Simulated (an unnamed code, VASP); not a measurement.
## CF4 in VASP and in the unnamed code

```
CELL_PARAMETERS angstrom
4.18687 -2.12526 -0.01792
4.18687 2.12526 -0.01792
-4.14328 0.00000 7.21624
ATOMIC_POSITIONS crystal
C 0.43198 0.56802 0.75000
C 0.56802 0.43198 0.25000
F 0.21727 0.71370 0.60616
F 0.28630 0.78273 0.89384
F 0.78273 0.28630 0.39384
F 0.71370 0.21727 0.10616
F 0.46647 0.24293 0.70650
F 0.75707 0.53353 0.79350
F 0.53353 0.75707 0.29350
F 0.24293 0.46647 0.20650
```

Alike in both runs: functional r2SCAN; k mesh 6 × 6 × 4; occupations fermi-dirac, width 0.02 eV; no spin polarisation.

The unnamed code relaxed the structure, and its values are those at the end. VASP's run is a single point on that final structure, the one shown.

|  | VASP | unnamed code |
| --- | --- | --- |
| version | VASP 6.6.1 | unnamed code |
| potentials or method | VASP PAW PBE potentials, release 64 (C, F), cutoff 660 eV | PAW plane waves |
| valence electrons in the cell | 64 | 64 |

```tsv
	VASP	unnamed code	unnamed code less VASP
gap on the k mesh at the Fermi level (eV)	10.43	10.44	+0.007
pressure (GPa)	1.7	0.2	-1.51
rms of the force components (eV/Å)	0.271	0.000	-0.2707
```

VASP's potentials were made for PBE, not for r2SCAN. One of these differences is far larger than is usual between the two programs; its cause wasn't traced. With one functional, cell and mesh, what is left measures potentials, basis and numerics. The unnamed code's warnings: stress scf threshold loose.

Cost of the runs:

- unnamed code: 27 s of wall time on 4 threads of an AMD EPYC 9R14 (Zen 4), started by `dft run input.yaml --threads 4 --pin off --max-ram 10240MiB --backend cpu --events-out ev --progress --plain --runs-dir out`.

Each time is that of a single run on a shared host, so it is rough. The unnamed code's time covers its whole relaxation, of 5 steps. The unnamed code was a development build.
